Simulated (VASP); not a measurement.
# C5N (F-43m) in VASP: notebook

C5N is run at these levels: PBE; tasks: single point, relaxation of cell and atoms.

All numbers are computed with VASP 6.6.1; they aren't measurements. Logs are shortened: lines on timing, memory, paths and dates and some standing lists are left out, and cuts for length are marked.

### Step 1. The cell of the first run

The structure is cubic, space group F-43m (No. 216). The conventional cell has a = 5.845 Å, b = 5.845 Å, c = 5.845 Å, α = 90.00°, β = 90.00°, γ = 90.00°. Within 3.2 Å of C (site symmetry -43m) lie 12 C at 2.39 Å and 4 N at 2.53 Å. C (site symmetry 3m) has 3 C at 1.58 Å within 2.1 Å. N (site symmetry -43m) has 16 C at 2.49 to 2.53 Å within 3.3 Å.

The cell was generated, and may not be a known phase.

### Step 2. Single point, PBE, collinear spin, ferromagnetic start

File INCAR:

```
SYSTEM = C5N
  PREC = Accurate
  ENCUT = 600
  EDIFF = 1E-6
  ISMEAR = 0
  SIGMA = 0.1
  LREAL = .False.
  LASPH = .True.
  NELM = 200
  ALGO = Normal
  ISIF = 2
  LWAVE = .False.
  LCHARG = .False.
  ISPIN = 2
  MAGMOM = 1 1 1 1 1 1
  LORBIT = 11
  GGA = PE
  NBANDS = 26
  GGA_COMPAT = .False.
```

File KPOINTS:

```
regular mesh
0
Gamma
  4 4 4
  0 0 0
```

File POSCAR:

```
C5N
1.0
    0.0000000000      2.9226914364      2.9226914364
    2.9226914364      0.0000000000      2.9226914364
    2.9226914364      2.9226914364      0.0000000000
C N
5 1
Direct
    0.2500000000      0.2500000000      0.2500000000
    0.2127796581      0.5957401140      0.5957401140
    0.5957401140      0.5957401140      0.5957401140
    0.5957401140      0.5957401140      0.2127796581
    0.5957401140      0.2127796581      0.5957401140
    0.0000000000      0.0000000000      0.0000000000
```

Potentials or basis: VASP PAW PBE potentials, release 64 (C, N).

The run is started by

```
> cat potpaw_PBE.64/C/POTCAR potpaw_PBE.64/N/POTCAR > POTCAR
> mpirun -np 1 vasp_std > vasp.out
```

OUTCAR:

```text
SYSTEM = C5N
   PREC = Accurate
   ENCUT = 600
   EDIFF = 1E-6
   ISMEAR = 0
   LREAL = .False.
   LASPH = .True.
   NELM = 200
   ISIF = 2
   ISPIN = 2
   LORBIT = 11
   GGA = PE

 ion  position               nearest neighbor table
   1  0.250  0.250  0.250-
   2  0.213  0.596  0.596-   3 1.58   4 1.58   5 1.58
   3  0.596  0.596  0.596-   2 1.58   4 1.58   5 1.58
   4  0.596  0.596  0.213-   2 1.58   3 1.58   5 1.58
   5  0.596  0.213  0.596-   2 1.58   3 1.58   4 1.58
   6  0.000  0.000  0.000-

  LATTYP: Found a face centered cubic cell.
 ALAT       =     5.8453828728

  Lattice vectors:

 A1 = (   0.0000000000,   2.9226914364,   2.9226914364)
 A2 = (   2.9226914364,   0.0000000000,   2.9226914364)
 A3 = (   2.9226914364,   2.9226914364,   0.0000000000)

Analysis of symmetry for initial positions (statically):
=====================================================================
 Subroutine PRICEL returns:
 Original cell was already a primitive cell.

 Routine SETGRP: Setting up the symmetry group for a
 face centered cubic supercell.

 Subroutine GETGRP returns: Found 24 space group operations
 (whereof 24 operations were pure point group operations)
 out of a pool of 48 trial point group operations.

The static configuration has the point symmetry T_d .

Analysis of symmetry for dynamics (positions and initial velocities):
=====================================================================
 Subroutine PRICEL returns:
 Original cell was already a primitive cell.

 Routine SETGRP: Setting up the symmetry group for a
 face centered cubic supercell.

 Subroutine GETGRP returns: Found 24 space group operations
 (whereof 24 operations were pure point group operations)
 out of a pool of 48 trial point group operations.

The dynamic configuration has the point symmetry T_d .

Analysis of structural, dynamic, and magnetic symmetry:
=====================================================================
 Subroutine PRICEL returns:
 Original cell was already a primitive cell.

 Routine SETGRP: Setting up the symmetry group for a
 face centered cubic supercell.

 Subroutine GETGRP returns: Found 24 space group operations
 (whereof 24 operations were pure point group operations)
 out of a pool of 48 trial point group operations.

The overall configuration has the point symmetry T_d .

 Subroutine INISYM returns: Found 24 space group operations
 (whereof 24 operations are pure point group operations),
 and found     1 'primitive' translations

----------------------------------------------------------------------------------------

                                     Primitive cell

  volume of cell :      49.9320

  direct lattice vectors                    reciprocal lattice vectors
     0.000000000  2.922691436  2.922691436    -0.171075192  0.171075192  0.171075192
     2.922691436  0.000000000  2.922691436     0.171075192 -0.171075192  0.171075192
     2.922691436  2.922691436  0.000000000     0.171075192  0.171075192 -0.171075192

  length of vectors
     4.133309868  4.133309868  4.133309868     0.296310925  0.296310925  0.296310925

  position of ions in fractional coordinates (direct lattice)
     0.250000000  0.250000000  0.250000000
     0.212779658  0.595740114  0.595740114
     0.595740114  0.595740114  0.595740114
     0.595740114  0.595740114  0.212779658
     0.595740114  0.212779658  0.595740114
     0.000000000  0.000000000  0.000000000

  ion indices of the primitive-cell ions
   primitive index   ion index
                 1           1
                 2           2
                 3           3
                 4           4
                 5           5
                 6           6

----------------------------------------------------------------------------------------

 KPOINTS: regular mesh

Automatic generation of k-mesh.
 Grid dimensions read from file:
 generate k-points for:    4    4    4

 Generating k-lattice:

  Cartesian coordinates                     Fractional coordinates (reciprocal lattice)
    -0.042768798  0.042768798  0.042768798     0.250000000  0.000000000  0.000000000
[... 24 lines left out ...]
   k-points           NKPTS =      8   k-points in BZ     NKDIM =      8   number of bands    NBANDS=     26
   number of dos      NEDOS =    301   number of ions     NIONS =      6
   total plane-waves  NPLWV =  46656
   dimension x,y,z NGX =    36 NGY =   36 NGZ =   36
   dimension x,y,z NGXF=    72 NGYF=   72 NGZF=   72
   ions per type =               5   1
   NGX,Y,Z   is equivalent  to a cutoff of  14.48, 14.48, 14.48 a.u.
   NGXF,Y,Z  is equivalent  to a cutoff of  28.96, 28.96, 28.96 a.u.
 SYSTEM =  C5N
   PREC   = accura    normal or accurate (medium, high low for compatibility)
   ISTART =      0    job   : 0-new  1-cont  2-samecut
   ICHARG =      2    charge: 1-file 2-atom 10-const
   ISPIN  =      2    spin polarized calculation?
   LNONCOLLINEAR =      F non collinear calculations
   LSORBIT =      F    spin-orbit coupling
   LASPH  =      T    aspherical Exc in radial PAW
   ENCUT  =  600.0 eV  44.10 Ry    6.64 a.u.   8.26  8.26  8.26*2*pi/ulx,y,z
   NELM   =    200;   NELMIN=  2; NELMDL= -5     # of ELM steps
   EDIFF  = 0.1E-05   stopping-criterion for ELM
   LREAL  =      F    real-space projection
   EDIFFG = 0.1E-04   stopping-criterion for IOM
   NSW    =      0    number of steps for IOM
   IBRION =     -1    ionic relax: 0-MD 1-quasi-New 2-CG
   NFREE  =      0    steps in history (QN), initial steepest desc. (CG)
   ISIF   =      2    stress and relaxation
   ISYM   =      2    0-nonsym 1-usesym 2-fastsym
   POTIM  = 0.5000    time-step for ionic-motion
   TEBEG  =    0.0;   TEEND  =   0.0 temperature during run
   PSTRESS=    0.0 pullay stress
   NELECT =      25.0000    total number of electrons
   NUPDOWN=      -1.0000    fix difference up-down
   EMIN   =  10.00;   EMAX   =-10.00  energy-range for DOS
   EFERMI =   0.00;   METHOD = LEGACY
   ISMEAR =     0;   SIGMA  =   0.10  broadening in eV -4-tet -1-fermi 0-gaus
   EFERMI_NEDOS =   21; number of points for ismear=-14 and -15
   IALGO  =     38    algorithm
   IMIX   =      4    mixing-type and parameters
     AMIX     =   0.40;   BMIX     =  1.00
     AMIX_MAG =   1.60;   BMIX_MAG =  1.00
  volume/ion in A,a.u.               =       8.32        56.16
  Fermi-wavevector in a.u.,A,eV,Ry     =   1.299956  2.456560 22.992277  1.689885
  Thomas-Fermi vector in A             =   2.431186
   LORBIT       =     11    0 simple, 1 ext, 2 COOP (PROOUT), +10 PAW based schemes
   GGA     = PE    functional components
   LHFCALC =     F    Hartree Fock is set to
   AEXX    =    0.0000 exact exchange contribution
   IVDW    =     0    specifies the selected vdW correction
   LEPSILON=     F    determine dielectric tensor
   LRPA    =     F    only Hartree local field effects (RPA)
 spin polarized calculation
 Gauss-broadening in eV      SIGMA  =   0.10
  energy-cutoff  :      600.00
  volume of cell :       49.93
 maximum number of plane-waves:      1700
 NGX is ok and might be reduce to    36

 number of electron      25.0000000 magnetization      -0.0000722

 number of electron      25.0000000 magnetization       0.0000438

 Free energy of the ion-electron system (eV)
  ---------------------------------------------------
  ext. energy  EPLUGINS =         0.00000000
  ---------------------------------------------------
  free energy    TOTEN  =       -28.75299898 eV

  energy without entropy =      -28.73961119  energy(sigma->0) =      -28.74630508

 E-fermi :   4.9031     XC(G=0): -11.7654

 val. band max:        4.9012720605   @ k =  -0.2500   0.2500   0.0000
 cond. band min:       5.0358965058   @ k =   0.5000   0.5000   0.0000
 fundamental gap:      0.1346244453
 Fermi energy:         4.9031344062

 spin component 1

 k-point     1 :       0.0000    0.0000    0.0000
  band No.  band energies     occupation
      1     -15.7429      1.00000
      2      -8.8467      1.00000
      3      -3.7604      1.00000
      4      -3.7604      1.00000
      5      -3.7604      1.00000
      6      -3.7286      1.00000
[... 205 lines left out ...]
     23      15.3574      0.00000
     24      16.1014      0.00000
 Fermi energy:         4.9031344062

 spin component 2

 k-point     1 :       0.0000    0.0000    0.0000
  band No.  band energies     occupation
      1     -15.7428      1.00000
      2      -8.8469      1.00000
      3      -3.7603      1.00000
      4      -3.7603      1.00000
      5      -3.7603      1.00000
      6      -3.7287      1.00000
[... 205 lines left out ...]
     23      15.3575      0.00000
     24      16.1014      0.00000
 [bands above 24 left out]

------------------------ aborting loop because EDIFF is reached ----------------------------------------

  FORCE on cell =-STRESS in cart. coord.  units (eV):
  Direction    XX          YY          ZZ          XY          YZ          ZX
  --------------------------------------------------------------------------------------
  -------------------------------------------------------------------------------------
  Total        0.0547324      0.0547324      0.0547324     -0.0000000      0.0000000      0.0000000
  in kB        1.7562083      1.7562083      1.7562083     -0.0000000      0.0000000      0.0000000
  external PRESSURE =       1.7562083 kB  Pullay stress =       0.0000000 kB

 VOLUME and BASIS-vectors are now :
 -----------------------------------------------------------------------------
  energy-cutoff  :      600.00
  volume of cell :       49.93
      direct lattice vectors                 reciprocal lattice vectors
     0.000000000  2.922691436  2.922691436    -0.171075192  0.171075192  0.171075192
     2.922691436  0.000000000  2.922691436     0.171075192 -0.171075192  0.171075192
     2.922691436  2.922691436  0.000000000     0.171075192  0.171075192 -0.171075192

 POSITION                                       TOTAL-FORCE (eV/Angst)
 -----------------------------------------------------------------------------------
      1.46135      1.46135      1.46135        -0.000000     -0.000000     -0.000000
      3.48233      2.36305      2.36305         0.053114     -0.053114     -0.053114
      3.48233      3.48233      3.48233         0.053114      0.053114      0.053114
      2.36305      2.36305      3.48233        -0.053114     -0.053114      0.053114
      2.36305      3.48233      2.36305        -0.053114      0.053114     -0.053114
      0.00000      0.00000      0.00000        -0.000000     -0.000000     -0.000000
 -----------------------------------------------------------------------------------
    total drift:                               -0.000000     -0.000000     -0.000000

  FREE ENERGIE OF THE ION-ELECTRON SYSTEM (eV)
  ---------------------------------------------------
  free  energy   TOTEN  =       -28.7529989781 eV

  energy  without entropy=      -28.7396111911  energy(sigma->0) =      -28.74630508

 total charge

# of ion       s       p       d       tot
------------------------------------------
    1        1.127   0.826   0.000   1.953
    2        0.950   1.323   0.000   2.274
    3        0.950   1.323   0.000   2.274
    4        0.950   1.323   0.000   2.274
    5        0.950   1.323   0.000   2.274
    6        1.412   1.845   0.000   3.257
--------------------------------------------------
tot          6.340   7.964   0.000  14.304

 magnetization (x)

# of ion       s       p       d       tot
------------------------------------------
    1       -0.000  -0.000   0.000  -0.000
    2        0.000   0.000   0.000   0.000
    3        0.000   0.000   0.000   0.000
    4        0.000   0.000   0.000   0.000
    5        0.000   0.000   0.000   0.000
    6       -0.000  -0.000   0.000  -0.000
--------------------------------------------------
tot          0.000   0.000   0.000   0.000
```

Run time: 65 s. Hardware: 1 thread of Intel Xeon 8481C, shared host; peak memory 0.23 GiB.

What came out:

```yaml
Free_energy: -28.7530 eV
Pressure: 0.2 GPa
Largest_force: 0.092 eV/Å
Net_moment: 0.00 μB per cell
Valence_electrons_inside_the_program's_atomic_spheres: C 1.95, 2.27 (each value once); N 3.26
```

Forces on the atoms (eV/Å):
```
C    0.000  0.000  0.000
C    0.053 -0.053 -0.053
C    0.053  0.053  0.053
C   -0.053 -0.053  0.053
C   -0.053  0.053 -0.053
N    0.000  0.000  0.000
```

Levels at points of the mesh, in eV from the Fermi level:
Spin up:
```csv
k point,band 10,band 11,band 12,band 13,band 14,band 15,band 16,band 17
"(0.00, 0.00, 0.00)",-3.72,-2.05,-2.05,-1.82,-1.82,-1.82,2.59,2.59
"(0.50, 0.00, 0.00)",-1.46,-0.62,-0.62,0.71,0.75,0.75,1.42,1.45
"(0.50, 0.50, 0.00)",-1.46,-0.80,-0.78,-0.08,0.13,0.13,1.45,1.45
```
Spin down:
```csv
k point,band 10,band 11,band 12,band 13,band 14,band 15,band 16,band 17
"(0.00, 0.00, 0.00)",-3.72,-2.05,-2.05,-1.82,-1.82,-1.82,2.59,2.59
"(0.50, 0.00, 0.00)",-1.46,-0.62,-0.62,0.71,0.75,0.75,1.42,1.45
"(0.50, 0.50, 0.00)",-1.46,-0.80,-0.78,-0.08,0.13,0.13,1.45,1.45
```

Caveat: the k points lie up to 0.47 Å⁻¹ apart.

(Continued in part 2 of 3.)
